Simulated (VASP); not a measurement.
Runs of VASP 6.6.1 on PbS. The structure is that of space group Fm-3m (No. 225), or close to it. The cells are those of the table. 

```tsv
task	level	cell	cutoff (eV)	gap on the mesh (eV)	pressure (GPa)	relaxed volume (Å³/atom)
relaxation of cell and atoms	PBEsol	relaxed from a = 4.194 Å, angles 60.0°, 2 atoms	500	0.20	0.0	25.68
relaxation of cell and atoms	r2SCAN	relaxed from a = 4.194 Å, angles 60.0°, 2 atoms	550	0.70	0.0	(a)
single point	r2SCAN	a = 4.225 Å, angles 60.0°, 2 atoms	550	0.70	0.0	-
relaxation of cell and atoms	PBE+D3(BJ)	relaxed from a = 4.194 Å, angles 60.0°, 2 atoms	500	0.37	0.0	-
single point	PBE+D3(BJ)	a = 4.196 Å, angles 60.0°, 2 atoms	500	0.37	-0.1	-
single point	PBEsol	a = 4.174 Å, angles 60.0°, 2 atoms	500	0.20	-0.1	-
```

Alike in all rows: potentials or basis VASP PAW PBE potentials, release 64 (Pb_d, S); no spin polarisation; k mesh 6 × 6 × 6; smearing gaussian 0.01 eV.

Q: Fill in the values left out.

A: (a) 26.64.

Caveats: spin-orbit coupling is left out, which moves the levels of the heavy elements; the PAW data sets were made with another functional, which shifts forces and pressure a little (at least some runs); the relaxation stopped at its first step, so nothing moved (at least some runs).

A k mesh can miss the band edges, and the runs leave out spin-orbit coupling on Pb.

Wall time of the runs with 2 atoms in the input: PBE+D3(BJ) cell relaxation, 8 s; PBE+D3(BJ) single point, 8.9 s; PBEsol single point, 12 s; PBEsol cell relaxation, 18 s; r2SCAN single point, 36 s; r2SCAN cell relaxation, 2.3 min. They ran on one MPI rank of Intel Xeon Platinum 8488C (Sapphire Rapids). Each time covers all that its run computed. The hosts were shared with other jobs, which can slow a run.
